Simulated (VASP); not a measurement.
# EuTe2 (R-3m) in VASP: a series of runs, part 2 of 2

VASP 6.6.1. The steps go on from the part before.

## (3) Single point, PBE+U, collinear spin, ferromagnetic start (36.01 Å³/atom)

This run uses another cell than the first one, of 36.01 Å³/atom.

INCAR reads:

```
PREC     = Accurate       # precision mode
ENCUT    = 520            # plane-wave cutoff, eV
EDIFF    = 1E-6           # SCF threshold, eV
ISMEAR   = 0              # smearing method
SIGMA    = 0.05           # smearing width, eV
LREAL    = False          # projectors in reciprocal space
LASPH    = True           # aspherical terms in the spheres
NELM     = 150            # most SCF steps
ALGO     = Normal         # electronic algorithm
ISIF     = 2              # what is computed and relaxed
LWAVE    = False          # write WAVECAR
LCHARG   = False          # write CHGCAR
ISPIN    = 2              # spin polarisation
MAGMOM   = 7.6 0.09 0.09  # initial moments
LORBIT   = 11             # projections on sites
LMAXMIX  = 6              # l up to which the mixer works
LDAU     = True           # DFT+U
LDAUTYPE = 2            
LDAUL    = 3 -1           # shell
LDAUU    = 6 0            # U, eV
LDAUJ    = 0 0          
LDAUPRINT= 1            
GGA      = PE             # functional
NBANDS   = 26             # bands
```

KPOINTS reads:

```
regular mesh
0
Gamma
  8 8 8
```

POSCAR reads:

```
EuTe2
1.0
    2.6739471393      1.5438041006      4.3617961960
   -2.6739471393      1.5438041006      4.3617961960
    0.0000000000     -3.0876082013      4.3617961960
Eu Te
1 2
Direct
    0.0000000000      0.0000000000      0.0000000000
    0.2500744078      0.2500744078      0.2500744078
    0.7499255922      0.7499255922      0.7499255922
```

Potentials or basis: VASP PAW PBE potentials, release 64 (Eu, Te).

Launch:

```console
> cat potpaw_PBE.64/Eu/POTCAR potpaw_PBE.64/Te/POTCAR > POTCAR
> mpirun -np 1 vasp_std > vasp.out
```

OUTCAR:

```text
PREC = Accurate
   ENCUT = 520
   EDIFF = 1E-6
   ISMEAR = 0
   LREAL = False
   LASPH = True
   NELM = 150
   ISIF = 2
   ISPIN = 2
   LORBIT = 11
   GGA = PE

 ion  position               nearest neighbor table
   1  0.000  0.000  0.000-   2 3.27   3 3.27   3 3.27   2 3.27   3 3.27   3 3.27   2 3.27   2 3.27

   2  0.250  0.250  0.250-   1 3.27   1 3.27   1 3.27   1 3.27
   3  0.750  0.750  0.750-   1 3.27   1 3.27   1 3.27   1 3.27

  LATTYP: Found a trigonal (rhomboedric) cell.
 ALAT       =     5.3440238080
 COS(alpha) =     0.4992754762

  Lattice vectors:

 A1 = (   2.6739471393,   1.5438041006,   4.3617961960)
 A2 = (  -2.6739471393,   1.5438041006,   4.3617961960)
 A3 = (   0.0000000000,  -3.0876082013,   4.3617961960)

Analysis of symmetry for initial positions (statically):
=====================================================================
 Subroutine PRICEL returns:
[... 1638 lines left out ...]

------------------------ aborting loop because EDIFF is reached ----------------------------------------

  FORCE on cell =-STRESS in cart. coord.  units (eV):
  Direction    XX          YY          ZZ          XY          YZ          ZX
  --------------------------------------------------------------------------------------
  -------------------------------------------------------------------------------------
  Total        0.9042673      0.9042673      0.9155705      0.0000000     -0.0000000      0.0000000
  in kB       13.4105251     13.4105251     13.5781543      0.0000000     -0.0000000      0.0000000
  external PRESSURE =      13.4664015 kB  Pullay stress =       0.0000000 kB

 VOLUME and BASIS-vectors are now :
 -----------------------------------------------------------------------------
  energy-cutoff  :      520.00
  volume of cell :      108.03
      direct lattice vectors                 reciprocal lattice vectors
     2.673947139  1.543804101  4.361796196     0.186989486  0.107958430  0.076421116
    -2.673947139  1.543804101  4.361796196    -0.186989486  0.107958430  0.076421116
     0.000000000 -3.087608201  4.361796196     0.000000000 -0.215916860  0.076421116

 POSITION                                       TOTAL-FORCE (eV/Angst)
 -----------------------------------------------------------------------------------
      0.00000      0.00000      0.00000         0.000000      0.000000     -0.000000
      0.00000     -0.00000      3.27232        -0.000000     -0.000000      0.000815
      0.00000     -0.00000      9.81307        -0.000000      0.000000     -0.000815
 -----------------------------------------------------------------------------------
    total drift:                               -0.000000     -0.000000      0.000000

  FREE ENERGIE OF THE ION-ELECTRON SYSTEM (eV)
  ---------------------------------------------------
  free  energy   TOTEN  =       -19.3901722791 eV

  energy  without entropy=      -19.3857316703  energy(sigma->0) =      -19.38795197

 total charge

# of ion       s       p       d       f       tot
--------------------------------------------------
    1        2.036   5.768   0.299   6.745  14.847
    2        1.388   1.962   0.016   0.000   3.366
    3        1.388   1.962   0.016   0.000   3.366
--------------------------------------------------
tot          4.811   9.692   0.331   6.745  21.578

 magnetization (x)

# of ion       s       p       d       f       tot
--------------------------------------------------
    1       -0.012  -0.113   0.075   6.729   6.678
    2       -0.001   0.076   0.002   0.000   0.077
    3       -0.001   0.076   0.002   0.000   0.077
--------------------------------------------------
tot         -0.014   0.039   0.078   6.729   6.832
```

Wall time 5.2 min (1 thread of Intel Xeon 6975P-C (Granite Rapids), shared host); peak memory 0.52 GiB.

Results:

| Property | Result |
| --- | --- |
| Free energy | -19.3902 eV |
| Pressure | 1.3 GPa |
| Net moment | 7.29 μB per cell |
| Site moments | Eu +6.68; Te +0.08 μB |
| Valence electrons inside the program's atomic spheres | Eu 14.85; Te 3.37 |

Levels at points of the mesh, in eV from the Fermi level:
Spin up:
```
           k point  band 15  band 16  band 17  band 18  band 19  band 20  band 21  band 22
(0.00, 0.00, 0.00)    -1.27    -0.61     0.32     0.32     0.32     2.53     2.53     4.09
(0.50, 0.00, 0.00)    -1.24    -1.17    -0.86    -0.86    -0.47     3.10     3.10     4.29
(0.50, 0.50, 0.00)    -1.17    -0.85    -0.16    -0.15     1.31     1.92     3.71     4.32
(0.50, 0.50, 0.50)    -1.24    -1.17    -0.86    -0.86    -0.47     3.10     3.10     4.30
```
Spin down:
| k point | band 7 | band 8 | band 9 | band 10 | band 11 | band 12 | band 13 | band 14 | band 15 | band 16 |
| --- | --- | --- | --- | --- | --- | --- | --- | --- | --- | --- |
| (0.00, 0.00, 0.00) | -2.75 | -2.75 | -2.75 | 0.28 | 0.28 | 0.28 | 3.06 | 3.06 | 4.34 | 5.21 |
| (0.50, 0.00, 0.00) | -2.02 | -2.01 | -1.78 | -1.47 | -1.17 | -1.17 | 3.78 | 3.78 | 5.09 | 5.71 |
| (0.50, 0.50, 0.00) | -3.87 | -2.52 | -2.52 | 0.10 | 0.11 | 1.16 | 2.37 | 4.52 | 5.05 | 5.72 |
| (0.50, 0.50, 0.50) | -2.02 | -2.02 | -1.78 | -1.47 | -1.17 | -1.17 | 3.78 | 3.78 | 5.11 | 5.71 |

Eigenvalues of the final occupation matrices:
```tsv
site	spin	trace	eigenvalues
site 1 f	1	6.74	0.88 0.97 0.97 0.97 0.98 0.98 0.98
site 1 f	2	0.01	0.00 0.00 0.00 0.00 0.00 0.00 0.00
```

Caveat: spin-orbit coupling is left out, which moves the levels of the heavy elements; a cell with one magnetic atom can't hold antiferromagnetic order, which such compounds often take. The state reached can hang on the start; a lower one may exist.
